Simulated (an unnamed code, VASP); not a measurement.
**One calculation of Sr3Rh, two programs**

```
Sr Rh
1.0
    -2.79433    2.79433    4.20741
     2.79433   -2.79433    4.20741
     2.79433    2.79433   -4.20741
Sr Rh
3 1
Direct
  0.50000 0.50000 0.00000
  0.25000 0.75000 0.50000
  0.75000 0.25000 0.50000
  0.00000 0.00000 0.00000
```

Alike in both runs: functional PBE; k mesh 12 × 12 × 12; occupations gaussian, width 0.1 eV; no spin polarisation.

The unnamed code relaxed the structure, and its values are those at the end. VASP's run is a single point on that final structure, the one shown.

|  | VASP | unnamed code |
| --- | --- | --- |
| version | VASP 6.6.1 | unnamed code |
| potentials or method | VASP PAW PBE potentials, release 64 (Sr_sv, Rh_pv) | scalar-relativistic, plane waves, PAW |
| plane-wave cutoff (eV) | 520 | 420 |
| valence electrons in the cell | 45 | 47 |

```csv
,VASP,unnamed code,unnamed code less VASP
gap on the k mesh at the Fermi level (eV),none,none,-
pressure (GPa),0.1,0.0,-0.07
```

A gap of «none» marks a metal or a gap that the smearing closes. VASP's potentials hold 45 valence electrons a cell and the unnamed code's 47, so a difference there can come from the potentials and not from the codes.

Run times:

- unnamed code: 177 s of wall time on 1 thread of an Intel Xeon 6975P-C (Granite Rapids), started by `dft run input.yaml --threads 1 --pin off --max-ram 2560MiB --backend cpu --events-out ev --progress --plain --runs-dir out`.

Each run was timed once on a shared host, so it is rough. The unnamed code's time covers its whole relaxation, of 12 steps. The unnamed code was a development build.
